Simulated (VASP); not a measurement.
# Ni4Pt (I4/m) in VASP: vibrations by perturbation theory with PBE

Aim: the vibrations by perturbation theory of Ni4Pt with PBE.

Program: VASP 6.6.1. These are calculated values, not measurements. Logs are shortened: lines on timing, memory, paths and dates and some standing lists are left out, and cuts for length are marked.

### Step 1. The cell of the first run

The structure is tetragonal, space group I4/m (No. 87). The conventional cell has a = 5.733 Å, b = 5.733 Å, c = 3.628 Å, α = 90.00°, β = 90.00°, γ = 90.00°. Within 3.3 Å of Ni (site symmetry m) lie 9 Ni at 2.50 to 2.60 Å and 3 Pt at 2.57 to 2.58 Å. Pt (site symmetry 4/m) has 12 Ni at 2.57 to 2.58 Å within 3.4 Å.

### Step 2. Vibrations by perturbation theory, PBE

Input file INCAR:

```
SYSTEM = Ni4Pt
ALGO = Fast
EDIFF = 1E-8
ENCUT = 520
GGA = PE
IBRION = 8
ISIF = 2
ISMEAR = -1
KPAR = 4
LASPH = .TRUE.
LCHARG = .FALSE.
LREAL = .FALSE.
LWAVE = .FALSE.
NELM = 80
NSW = 1
PREC = Accurate
SIGMA = 0.15
```

Input file KPOINTS:

```
k-points
0
G
  12 12 12
  0 0 0
```

Input file POSCAR:

```
Ni4Pt
1.0
   -2.8664823463      2.8664823463      1.8140698664
    2.8664823463     -2.8664823463      1.8140698664
    2.8664823463      2.8664823463     -1.8140698664
Ni Pt
4 1
Direct
    0.8044281366      0.5968738010      0.4013019376
    0.5968738010      0.1955718634      0.7924456644
    0.4031261990      0.8044281366      0.2075543356
    0.1955718634      0.4031261990      0.5986980624
    0.0000000000      0.0000000000      0.0000000000
```

Potentials or basis: VASP PAW PBE potentials, release 64 (Ni, Pt).

Run with:

```console
> cat potpaw_PBE.64/Ni/POTCAR potpaw_PBE.64/Pt/POTCAR > POTCAR
> mpirun -np 4 vasp_std > vasp.out
```

OUTCAR:

```text
SYSTEM = Ni4Pt
   EDIFF = 1E-8
   ENCUT = 520
   GGA = PE
   IBRION = 8
   ISIF = 2
   ISMEAR = -1
   LASPH = .TRUE.
   LREAL = .FALSE.
   NELM = 80
   NSW = 1
   PREC = Accurate

 ion  position               nearest neighbor table
   1  0.804  0.597  0.401-   4 2.50   3 2.53   2 2.53   2 2.53   3 2.53   5 2.57   5 2.58   5 2.58
                             3 2.59   2 2.59   4 2.60   4 2.60
   2  0.597  0.196  0.792-   3 2.50   1 2.53   4 2.53   4 2.53   1 2.53   5 2.57   5 2.58   5 2.58
                             4 2.59   1 2.59   3 2.60   3 2.60
   3  0.403  0.804  0.208-   2 2.50   1 2.53   4 2.53   4 2.53   1 2.53   5 2.57   5 2.58   5 2.58
                             1 2.59   4 2.59   2 2.60   2 2.60
   4  0.196  0.403  0.599-   1 2.50   2 2.53   3 2.53   2 2.53   3 2.53   5 2.57   5 2.58   5 2.58
                             2 2.59   3 2.59   1 2.60   1 2.60
   5  0.000  0.000  0.000-   4 2.57   2 2.57   3 2.57   1 2.57   2 2.58   1 2.58   4 2.58   1 2.58
                             3 2.58   4 2.58   3 2.58   2 2.58

  LATTYP: Found a body centered tetragonal cell.
 ALAT       =     5.7329646926
 C/A-ratio  =     0.6328557609

  Lattice vectors:

 A1 = (  -2.8664823463,   2.8664823463,   1.8140698664)
 A2 = (   2.8664823463,  -2.8664823463,   1.8140698664)
 A3 = (   2.8664823463,   2.8664823463,  -1.8140698664)

Analysis of symmetry for initial positions (statically):
=====================================================================
 Subroutine PRICEL returns:
 Original cell was already a primitive cell.

 Routine SETGRP: Setting up the symmetry group for a
 body centered tetragonal supercell.

 Subroutine GETGRP returns: Found  8 space group operations
 (whereof  8 operations were pure point group operations)
 out of a pool of 16 trial point group operations.

The static configuration has the point symmetry C_4h.

Analysis of symmetry for dynamics (positions and initial velocities):
=====================================================================
 Subroutine PRICEL returns:
 Original cell was already a primitive cell.

 Routine SETGRP: Setting up the symmetry group for a
 body centered tetragonal supercell.

 Subroutine GETGRP returns: Found  8 space group operations
 (whereof  8 operations were pure point group operations)
 out of a pool of 16 trial point group operations.

The dynamic configuration has the point symmetry C_4h.

 Subroutine INISYM returns: Found  8 space group operations
 (whereof  8 operations are pure point group operations),
 and found     1 'primitive' translations

----------------------------------------------------------------------------------------

                                     Primitive cell

  volume of cell :      59.6228

  direct lattice vectors                    reciprocal lattice vectors
[... 950 lines left out ...]
  -------------------------------------------------------------------------------------
  Total       -0.0506214     -0.0506214     -0.0393089     -0.0000001      0.0000000     -0.0000000
  in kB       -1.3602915     -1.3602915     -1.0563049     -0.0000029      0.0000000     -0.0000000
  external PRESSURE =      -1.2589626 kB  Pullay stress =       0.0000000 kB

 VOLUME and BASIS-vectors are now :
 -----------------------------------------------------------------------------
  energy-cutoff  :      520.00
  volume of cell :       59.62
      direct lattice vectors                 reciprocal lattice vectors
    -2.866482346  2.866482346  1.814069866     0.000000000  0.174429820  0.275623342
     2.866482346 -2.866482346  1.814069866     0.174429820  0.000000000  0.275623342
     2.866482346  2.866482346 -1.814069866     0.174429820  0.174429820  0.000000000

 POSITION                                       TOTAL-FORCE (eV/Angst)
 -----------------------------------------------------------------------------------
      0.55537      1.74528      1.81407         0.006319     -0.007601      0.000000
      1.12121      3.42186      0.00000         0.007601      0.006319      0.000000
      1.74528     -0.55537      1.81407        -0.007601     -0.006319     -0.000000
      2.31111      1.12121      0.00000        -0.006319      0.007601     -0.000000
      0.00000      0.00000      0.00000        -0.000000      0.000000     -0.000000
 -----------------------------------------------------------------------------------
    total drift:                               -0.000000     -0.000000      0.000000

  FREE ENERGIE OF THE ION-ELECTRON SYSTEM (eV)
  ---------------------------------------------------
  free  energy   TOTEN  =       -28.5003715345 eV

  energy  without entropy=      -27.7478458650  energy(sigma->0) =      -28.12410870

[... ionic steps 2 to 15 ...]

--------------------------------------- Ionic step       16  -------------------------------------------

------------------------ aborting loop because EDIFF is reached ----------------------------------------

[... ionic steps 17 to 17 ...]

--------------------------------------- Ionic step       18  -------------------------------------------

 Free energy of the ion-electron system (eV)
  ---------------------------------------------------
  ---------------------------------------------------
  free energy    TOTEN  =        -0.24913039 eV

  energy without entropy =       -0.24913042

------------------------ aborting loop because EDIFF is reached ----------------------------------------

 INTERNAL STRAIN TENSOR  FOR ION    5  DIRECTION 3   (eV/Angst):
 -----------------------------------------------------------------------------
    -0.00246  0.00002  0.00000
    -0.00002 -0.00246  0.00000
    -0.00000  0.00000  0.01093

 INTERNAL STRAIN TENSOR FOR ION    5 for displacements in x,y,z  (eV/Angst):
          X           Y           Z          XY          YZ          ZX
  --------------------------------------------------------------------------------
  x     0.00000     0.00000     0.00000     0.00000     0.00000     0.00000
  y     0.00000     0.00000     0.00000     0.00000     0.00000     0.00000
  z     0.00000     0.00000     0.00000     0.00000     0.00000     0.00000

 SECOND DERIVATIVES (NOT SYMMETRIZED)
 ------------------------------------
               1X          1Y          1Z          2X          2Y          2Z          3X          3Y          3Z          4X          4Y          4Z          5X          5Y          5Z
  1X    -7.660963   -1.201374    0.000000    1.407701    0.890683    0.000000    1.863684   -0.886857    0.000000    1.471895   -1.055918    0.000000    2.917683    2.253466    0.000000
  1Y    -1.202239   -8.719125    0.000000    0.973681    1.869809    0.000000   -0.974699    1.411220    0.000000   -1.056072    1.994428    0.000000    2.259329    3.443669    0.000000
  1Z     0.000000    0.000000   -7.930909    0.000000    0.000000    1.860232    0.000000    0.000000    1.861943    0.000000    0.000000    1.230818    0.000000    0.000000    2.977917
  2X     1.411220    0.974699    0.000000   -8.719125    1.202239    0.000000    1.994428    1.056072    0.000000    1.869809   -0.973681    0.000000    3.443669   -2.259329    0.000000
  2Y     0.886857    1.863684    0.000000    1.201374   -7.660963    0.000000    1.055918    1.471895    0.000000   -0.890683    1.407701    0.000000   -2.253466    2.917683    0.000000
  2Z     0.000000   -0.000000    1.861943    0.000000    0.000000   -7.930909    0.000000    0.000000    1.230818    0.000000    0.000000    1.860232    0.000000    0.000000    2.977917
  3X     1.869809   -0.973681    0.000000    1.994428    1.056072    0.000000   -8.719125    1.202239    0.000000    1.411220    0.974699    0.000000    3.443669   -2.259329    0.000000
  3Y    -0.890683    1.407701    0.000000    1.055918    1.471895    0.000000    1.201374   -7.660963    0.000000    0.886857    1.863684    0.000000   -2.253466    2.917683    0.000000
  3Z     0.000000    0.000000    1.860232    0.000000    0.000000    1.230818    0.000000    0.000000   -7.930909    0.000000   -0.000000    1.861943    0.000000    0.000000    2.977917
  4X     1.471895   -1.055918    0.000000    1.863684   -0.886857    0.000000    1.407701    0.890683    0.000000   -7.660963   -1.201374    0.000000    2.917683    2.253466    0.000000
  4Y    -1.056072    1.994428    0.000000   -0.974699    1.411220    0.000000    0.973681    1.869809    0.000000   -1.202239   -8.719125    0.000000    2.259329    3.443669    0.000000
  4Z     0.000000    0.000000    1.230818    0.000000    0.000000    1.861943    0.000000    0.000000    1.860232    0.000000    0.000000   -7.930909    0.000000    0.000000    2.977917
  5X     2.918324    2.256916    0.000000    3.445258   -2.256831    0.000000    3.445258   -2.256831    0.000000    2.918324    2.256916    0.000000  -12.727165   -0.000170    0.000000
  5Y     2.256831    3.445258    0.000000   -2.256916    2.918324    0.000000   -2.256916    2.918324    0.000000    2.256831    3.445258    0.000000    0.000170  -12.727165    0.000000
  5Z     0.000000    0.000000    2.981732    0.000000    0.000000    2.981732    0.000000    0.000000    2.981732    0.000000    0.000000    2.981732    0.000000   -0.000000  -11.926929

 Eigenvectors and eigenvalues of the dynamical matrix
 ----------------------------------------------------

   1 f  =    7.266594 THz    45.657359 2PiTHz  242.387500 cm-1    30.052206 meV
             X         Y         Z           dx          dy          dz
      0.555374  1.745276  1.814070     0.029197   -0.499147   -0.000000
      1.121207  3.421856  0.000000     0.499147    0.029197   -0.000000
      1.745276 -0.555374  1.814070    -0.499147   -0.029197    0.000000
      2.311108  1.121207  0.000000    -0.029197    0.499147   -0.000000
      0.000000  0.000000  0.000000    -0.000000    0.000000    0.000000
[... 105 lines left out ...]
  15 f/i=    0.002487 THz     0.015628 2PiTHz    0.082967 cm-1     0.010287 meV
             X         Y         Z           dx          dy          dz
      0.555374  1.745276  1.814070    -0.367987    0.036037    0.000000
      1.121207  3.421856  0.000000    -0.367647    0.035916    0.000000
      1.745276 -0.555374  1.814070    -0.367647    0.035916    0.000000
      2.311108  1.121207  0.000000    -0.367987    0.036037    0.000000
      0.000000  0.000000  0.000000    -0.670336    0.065682    0.000000

--------------------------------------------------------------------------------------------------------

 ELASTIC MODULI CONTR FROM IONIC RELAXATION (kBar)
 Direction    XX          YY          ZZ          XY          YZ          ZX
 --------------------------------------------------------------------------------
 XX         -84.1012     19.4803     50.5319    -19.1721     -0.0000     -0.0000
 YY          19.4803    -84.1012     50.5319     21.6244      0.0000      0.0000
 ZZ          50.5319     50.5319   -104.1347     -2.2953      0.0000      0.0000
 XY         -19.1721     21.6244     -2.2953    -61.3899     -0.0000      0.0000
 YZ          -0.0000      0.0000      0.0000     -0.0000    -43.6100      4.3181
 ZX          -0.0000      0.0000      0.0000      0.0000      4.3181    -40.8915
 --------------------------------------------------------------------------------
```

It took 18 min on 4 MPI ranks of Intel Xeon 6975P-C (Granite Rapids), shared host; peak memory 2.7 GiB.

Results:

- Highest phonon frequency at Γ: 242 cm⁻¹

Phonon frequencies in cm⁻¹ (negative: imaginary):
| q point | frequencies |
| --- | --- |
| (0.000, 0.000, 0.000) | 0 0 0 148 148 174 184 200 206 206 220 226 236 236 242 |

Caveat: spin-orbit coupling is left out, which moves the levels of the heavy elements.
